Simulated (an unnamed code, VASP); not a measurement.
## Two plane-wave programs on Pb

```xyz
1
Lattice="-1.9302 1.9302 1.9797 1.9302 -1.9302 1.9797 1.9302 1.9302 -1.9797" Properties=species:S:1:pos:R:3 pbc="T T T"
Pb    0.0000    0.0000    0.0000
```

Change from the starting cell: strain -0.025 along x and y, +0.000 along z, atoms carried along.

Alike in both runs: task single point; functional LDA; k mesh 18 × 18 × 18; occupations gaussian, width 0.15 eV; no spin polarisation.

|  | VASP | unnamed code |
| --- | --- | --- |
| version | VASP 6.6.1 | unnamed code |
| potentials or method | VASP PAW LDA potentials, release 64 (Pb_d) | scalar-relativistic, plane waves, PAW |
| plane-wave cutoff (eV) | 520 | 420 |
| valence electrons in the cell | 14 | 14 |

|  | VASP | unnamed code | unnamed code less VASP |
| --- | --- | --- | --- |
| gap on the k mesh at the Fermi level (eV) | none | none | - |
| pressure (GPa) | -0.9 | -1.0 | -0.06 |
| traceless stress, the component that is largest in VASP (GPa) | 0.39 | 0.39 | -0.001 |

LDA's correlation is that of Perdew and Zunger in VASP and of Perdew and Wang (1992) in the unnamed code. A gap of «none» marks a metal or a gap that the smearing closes.

Spin-orbit coupling is off throughout.
